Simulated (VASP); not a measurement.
# BaZrO3 (Pm-3m) in VASP: notebook

The runs below take BaZrO3 through elastic constants, with LDA.

Everything below comes from runs of VASP 6.6.1. Logs are shortened: lines on timing, memory, paths and dates and some standing lists are left out, and cuts for length are marked.

## Step 1: The cell of the first run

Symmetry: Pm-3m, No. 221, cubic system. The conventional cell has a = 4.147 Å, b = 4.147 Å, c = 4.147 Å, α = 90.00°, β = 90.00°, γ = 90.00°. Within 3.9 Å of Ba (site symmetry m-3m) lie 12 O at 2.93 Å and 8 Zr at 3.59 Å. Within 2.7 Å of Zr (site symmetry m-3m) lie 6 O at 2.07 Å. O (site symmetry 4/mmm) has 2 Zr at 2.07 Å within 2.7 Å.

## Step 2: Elastic constants, LDA

INCAR

```
ALGO     = Normal         # electronic algorithm
EDIFF    = 1E-8           # SCF threshold, eV
ENCUT    = 600            # plane-wave cutoff, eV
GGA      = CA             # functional
IBRION   = 6              # ionic algorithm
ISIF     = 3              # what is computed and relaxed
ISMEAR   = 0              # smearing method
LASPH    = True           # aspherical terms in the spheres
LCHARG   = False          # write CHGCAR
LREAL    = False          # projectors in reciprocal space
LWAVE    = False          # write WAVECAR
NBANDS   = 28             # bands
NELM     = 80             # most SCF steps
NFREE    = 2            
NSW      = 1              # ionic steps
POTIM    = 0.015          # step
PREC     = Accurate       # precision mode
SIGMA    = 0.01           # smearing width, eV
```

KPOINTS

```
k-points
0
Gamma
  4 4 4
```

POSCAR

```
BaZrO3
1.0
    4.1473634826      0.0000000000      0.0000000000
    0.0000000000      4.1473634826      0.0000000000
    0.0000000000      0.0000000000      4.1473634826
Ba Zr O
1 1 3
Direct
    0.0000000000      0.0000000000      0.0000000000
    0.5000000000      0.5000000000      0.5000000000
    0.0000000000      0.5000000000      0.5000000000
    0.5000000000      0.0000000000      0.5000000000
    0.5000000000      0.5000000000      0.0000000000
```

Potentials or basis: VASP PAW LDA potentials, release 64 (Ba_sv, Zr_sv, O).

Started as:

```
> cat potpaw_LDA.64/Ba_sv/POTCAR potpaw_LDA.64/Zr_sv/POTCAR potpaw_LDA.64/O/POTCAR > POTCAR
> mpirun -np 1 vasp_std > vasp.out
```

OUTCAR:

```text
EDIFF = 1E-8
   ENCUT = 600
   GGA = CA
   IBRION = 6
   ISIF = 3
   ISMEAR = 0
   LASPH = True
   LREAL = False
   NELM = 80
   NFREE = 2
   NSW = 1
   POTIM = 0.015
   PREC = Accurate

 ion  position               nearest neighbor table
   1  0.000  0.000  0.000-   3 2.93   4 2.93   5 2.93   3 2.93   4 2.93   3 2.93   5 2.93   3 2.93
                             4 2.93   5 2.93   4 2.93   5 2.93   2 3.59   2 3.59   2 3.59   2 3.59
   2  0.500  0.500  0.500-   3 2.07   4 2.07   5 2.07   5 2.07   4 2.07   3 2.07   1 3.59   1 3.59
                             1 3.59   1 3.59   1 3.59   1 3.59   1 3.59   1 3.59
   3  0.000  0.500  0.500-   2 2.07   2 2.07   1 2.93   1 2.93   1 2.93   1 2.93
   4  0.500  0.000  0.500-   2 2.07   2 2.07   1 2.93   1 2.93   1 2.93   1 2.93
   5  0.500  0.500  0.000-   2 2.07   2 2.07   1 2.93   1 2.93   1 2.93   1 2.93

  LATTYP: Found a simple cubic cell.
 ALAT       =     4.1473634826

  Lattice vectors:

 A1 = (   4.1473634826,   0.0000000000,   0.0000000000)
 A2 = (   0.0000000000,   4.1473634826,   0.0000000000)
 A3 = (   0.0000000000,   0.0000000000,   4.1473634826)

Analysis of symmetry for initial positions (statically):
=====================================================================
 Subroutine PRICEL returns:
 Original cell was already a primitive cell.

 Routine SETGRP: Setting up the symmetry group for a
 simple cubic supercell.

 Subroutine GETGRP returns: Found 48 space group operations
 (whereof 48 operations were pure point group operations)
 out of a pool of 48 trial point group operations.

The static configuration has the point symmetry O_h .

Analysis of symmetry for dynamics (positions and initial velocities):
=====================================================================
 Subroutine PRICEL returns:
[... 1110 lines left out ...]
------------------------ aborting loop because EDIFF is reached ----------------------------------------

  FORCE on cell =-STRESS in cart. coord.  units (eV):
  Direction    XX          YY          ZZ          XY          YZ          ZX
  --------------------------------------------------------------------------------------
  -------------------------------------------------------------------------------------
  Total        0.6112971      0.6161516      0.6153856      0.0000000      0.0000000      0.0000000
  in kB       13.7292445     13.8382715     13.8210690      0.0000000      0.0000000      0.0000000
  external PRESSURE =      13.7961950 kB  Pullay stress =       0.0000000 kB
[... 20 lines left out ...]
  FREE ENERGIE OF THE ION-ELECTRON SYSTEM (eV)
  ---------------------------------------------------
  free  energy   TOTEN  =       -45.7340689721 eV

  energy  without entropy=      -45.7340689721  energy(sigma->0) =      -45.73406897

 INTERNAL STRAIN TENSORS FROM STRAINED CELLS
 ============================================

 INTERNAL STRAIN TENSOR FOR ION    1 for displacements in x,y,z  (eV/Angst):
          X           Y           Z          XY          YZ          ZX
  --------------------------------------------------------------------------------
  x     0.00000     0.00000     0.00000     0.00000     0.00000     0.00000
  y     0.00000     0.00000     0.00000    -0.00000     0.00000     0.00000
  z     0.00000     0.00000     0.00000     0.00000     0.00000     0.00000

 INTERNAL STRAIN TENSORS FROM DISPLACED ATOMS
 ============================================

 INTERNAL STRAIN TENSOR FOR ION    1 for displacements in x,y,z  (eV/Angst):
          X           Y           Z          XY          YZ          ZX
  --------------------------------------------------------------------------------
  x     0.00000     0.00000     0.00000     0.00000     0.00000     0.00000
  y     0.00000     0.00000     0.00000     0.00000     0.00000     0.00000
  z     0.00000     0.00000     0.00000     0.00000     0.00000     0.00000

 INTERNAL STRAIN TENSOR FOR ION    5 for displacements in x,y,z  (eV/Angst):
          X           Y           Z          XY          YZ          ZX
  --------------------------------------------------------------------------------
  x     0.00000     0.00000     0.00000     0.00000     0.00000     0.00000
  y     0.00000     0.00000     0.00000     0.00000     0.00000     0.00000
  z     0.00000     0.00000     0.00000     0.00000     0.00000     0.00000

 Eigenvectors and eigenvalues of the dynamical matrix
 ----------------------------------------------------

   1 f  =   15.987234 THz   100.450751 2PiTHz  533.276709 cm-1    66.117856 meV
             X         Y         Z           dx          dy          dz
      0.000000  0.000000  0.000000    -0.000215    0.021967   -0.000000
      2.073682  2.073682  2.073682    -0.001655    0.168890    0.000000
      0.000000  2.073682  2.073682     0.009110    0.231339   -0.000000
      2.073682  0.000000  2.073682    -0.002268   -0.929442   -0.000000
      2.073682  2.073682  0.000000    -0.002268    0.231339    0.000000
[... 105 lines left out ...]
  15 f/i=    0.004488 THz     0.028201 2PiTHz    0.149715 cm-1     0.018562 meV
             X         Y         Z           dx          dy          dz
      0.000000  0.000000  0.000000     0.433526    0.552346    0.054331
      2.073682  2.073682  2.073682     0.353514    0.450404    0.044303
      0.000000  2.073682  2.073682     0.148332    0.189008    0.018592
      2.073682  0.000000  2.073682     0.148349    0.188987    0.018592
      2.073682  2.073682  0.000000     0.148349    0.189008    0.018589

--------------------------------------------------------------------------------------------------------

 ELASTIC MODULI CONTR FROM IONIC RELAXATION (kBar)
 Direction    XX          YY          ZZ          XY          YZ          ZX
 --------------------------------------------------------------------------------
 XX           0.0000      0.0000      0.0000      0.0000      0.0000      0.0000
 YY           0.0000      0.0000      0.0000      0.0000      0.0000      0.0000
 ZZ           0.0000      0.0000      0.0000      0.0000      0.0000      0.0000
 XY           0.0000      0.0000      0.0000      0.0000      0.0000      0.0000
 YZ           0.0000      0.0000      0.0000      0.0000      0.0000      0.0000
 ZX           0.0000      0.0000      0.0000      0.0000      0.0000      0.0000
 --------------------------------------------------------------------------------

 TOTAL ELASTIC MODULI (kBar)
 Direction    XX          YY          ZZ          XY          YZ          ZX
 --------------------------------------------------------------------------------
 XX        3595.3161    889.5706    889.5706     -0.0000     -0.0000     -0.0000
 YY         889.5706   3595.3161    889.5706     -0.0000      0.0000     -0.0000
 ZZ         889.5706    889.5706   3595.3161     -0.0000      0.0000     -0.0000
 XY          -0.0000     -0.0000     -0.0000    904.6946      0.0000      0.0000
 YZ          -0.0000      0.0000      0.0000      0.0000    904.6946      0.0000
 ZX          -0.0000     -0.0000     -0.0000      0.0000      0.0000    904.6946
 --------------------------------------------------------------------------------
```

OSZICAR:

```text
N       E                     dE             d eps       ncg     rms          rms(c)
DAV:   1     0.337450413672E+03    0.33745E+03   -0.23853E+04   560   0.158E+03
DAV:   2    -0.297520214836E+02   -0.36720E+03   -0.35742E+03   692   0.372E+02
DAV:   3    -0.522303673405E+02   -0.22478E+02   -0.22371E+02   860   0.869E+01
DAV:   4    -0.530424851067E+02   -0.81212E+00   -0.81097E+00   784   0.122E+01
[... 250 lines left out ...]
DAV:   5    -0.457340700829E+02   -0.11921E-05   -0.28766E-05  1668   0.259E-02    0.117E-02
DAV:   6    -0.457340692709E+02    0.81196E-06   -0.27116E-06  1880   0.103E-02    0.364E-03
DAV:   7    -0.457340689620E+02    0.30887E-06   -0.95690E-07  1732   0.601E-03    0.837E-04
DAV:   8    -0.457340689755E+02   -0.13520E-07   -0.21871E-07  1716   0.233E-03    0.688E-04
DAV:   9    -0.457340689721E+02    0.34574E-08   -0.15828E-08  1184   0.832E-04
  21 F= -.45734069E+02 E0= -.45734069E+02  d E =-.552073-119
```

stdout:

```text
POSCAR found type information on POSCAR BaZrO
 POSCAR found :  3 types and       5 ions
 scaLAPACK will be used
 LDA part: xc-table for (Slater(with rela. corr.)+CA(PZ))
 , standard interpolation
 POSCAR, INCAR and KPOINTS ok, starting setup
 FFT: planning ... GRIDC
 FFT: planning ... GRID_SOFT
 FFT: planning ... GRID
 WAVECAR not read
 entering main loop
 Found     4 degrees of freedom:
 Adding 6 more for cell shape distortion
 Finite differences POTIM= 0.01500 DOF=  10
 bond charge predicted
 Finite differences progress:
 bond charge predicted
 Finite differences progress:
 bond charge predicted
 Finite differences progress:
 bond charge predicted
 Finite differences progress:
 bond charge predicted
 Finite differences progress:
 bond charge predicted
 Finite differences progress:
 bond charge predicted
 Finite differences progress:
 bond charge predicted
 Finite differences progress:
 bond charge predicted
 Finite differences progress:
 bond charge predicted
 Finite differences progress:
 bond charge predicted
 Finite differences progress:
 bond charge predicted
 Finite differences progress:
 bond charge predicted
 Finite differences progress:
 bond charge predicted
 Finite differences progress:
 bond charge predicted
 Finite differences progress:
 bond charge predicted
 Finite differences progress:
 bond charge predicted
 Finite differences progress:
 bond charge predicted
 Finite differences progress:
 bond charge predicted
 Finite differences progress:
 bond charge predicted
 Finite differences progress:
```

Run time: 15 min. Hardware: 1 thread of Oxide Virtual Turin-like, shared host; peak memory 0.24 GiB.

What came out:

- Elastic constants C11, C12, C44: 361, 90, 90 GPa
- Voigt bulk modulus: 181 GPa
- Highest phonon frequency at Γ, LO-TO splitting left out: 533 cm⁻¹

Phonon frequencies in cm⁻¹ (negative: imaginary):
```
              q point                                            frequencies
(0.000, 0.000, 0.000)  0 0 0 104 104 104 164 164 164 184 184 184 533 533 533
```

Elastic tensor in Voigt notation (GPa, in the Cartesian axes of the cell as first typed):
```
361  90  90   0   0   0
 90 361  90   0   0   0
 90  90 361   0   0   0
  0   0   0  90   0   0
  0   0   0   0  90   0
  0   0   0   0   0  90
```

Clamped-ion elastic tensor (GPa):
```
361  90  90   0   0   0
 90 361  90   0   0   0
 90  90 361   0   0   0
  0   0   0  90   0   0
  0   0   0   0  90   0
  0   0   0   0   0  90
```

Note on the elastic constants: the cell is under a pressure of 1.4 GPa, the mean of the first three numbers on the first "in kB" line of OUTCAR. That line isn't among those quoted here. By convention, VASP's IBRION = 6 tables give the curvature of the energy in logarithmic strain, while the moduli and stability follow from the slopes of stress against strain. In a stressed cell the two differ by the pressure in the nine constants of the upper-left block (C11, C12, …, C33). So 1.4 GPa was added to those nine, and the others, such as C44, are unchanged. That makes C11 361 GPa in place of 360, and the Voigt bulk modulus 181 GPa in place of 179. The table in the OUTCAR excerpt is as VASP printed it.

Caveat: the k points lie up to 0.38 Å⁻¹ apart; the cell is under stress, which shifts elastic constants; spin-orbit coupling is left out, which moves the levels of the heavy elements.

## Step 3: Elastic constants, LDA

INCAR

```
ALGO = Normal
EDIFF = 1E-8
ENCUT = 600
IBRION = 6
ISIF = 3
ISMEAR = 0
LASPH = True
LCHARG = False
LREAL = False
LWAVE = False
NELM = 60
NFREE = 2
NSW = 1
POTIM = 0.015
PREC = Accurate
SIGMA = 0.01
```

KPOINTS is that of step 2.

POSCAR is that of step 2.

Potentials or basis: VASP PAW LDA potentials, release 64 (Ba_sv, Zr_sv, O).

Started as:

```
> cat potpaw_LDA.64/Ba_sv/POTCAR potpaw_LDA.64/Zr_sv/POTCAR potpaw_LDA.64/O/POTCAR > POTCAR
> mpirun -np 1 vasp_std > vasp.out
```

It took 12 min on 1 thread of Oxide Virtual Turin-like, shared host; peak memory 0.23 GiB.

It converged, with:

| Quantity | Value |
| --- | --- |
| Elastic constants C11, C12, C44 | 361, 90, 90 GPa |
| Voigt bulk modulus | 181 GPa |
| Highest phonon frequency at Γ, LO-TO splitting left out | 533 cm⁻¹ |

Phonon frequencies in cm⁻¹ (negative: imaginary):
| q point | frequencies |
| --- | --- |
| (0.000, 0.000, 0.000) | 0 0 0 104 104 104 164 164 164 184 184 184 533 533 533 |

Elastic tensor in Voigt notation (GPa, in the Cartesian axes of the cell as first typed):
```
361  90  90   0   0   0
 90 361  90   0   0   0
 90  90 361   0   0   0
  0   0   0  90   0   0
  0   0   0   0  90   0
  0   0   0   0   0  90
```

Clamped-ion elastic tensor (GPa):
```
361  90  90   0   0   0
 90 361  90   0   0   0
 90  90 361   0   0   0
  0   0   0  90   0   0
  0   0   0   0  90   0
  0   0   0   0   0  90
```

Note on the elastic constants: here the cell is under a pressure of 1.4 GPa, so 1.4 GPa was added to the nine constants of the upper-left block (C11, C12, …, C33). That makes C11 361 GPa in place of 360, and the Voigt bulk modulus 181 GPa in place of 179.

Caveat: the k points lie up to 0.38 Å⁻¹ apart; the cell is under stress, which shifts elastic constants; spin-orbit coupling is left out, which moves the levels of the heavy elements.
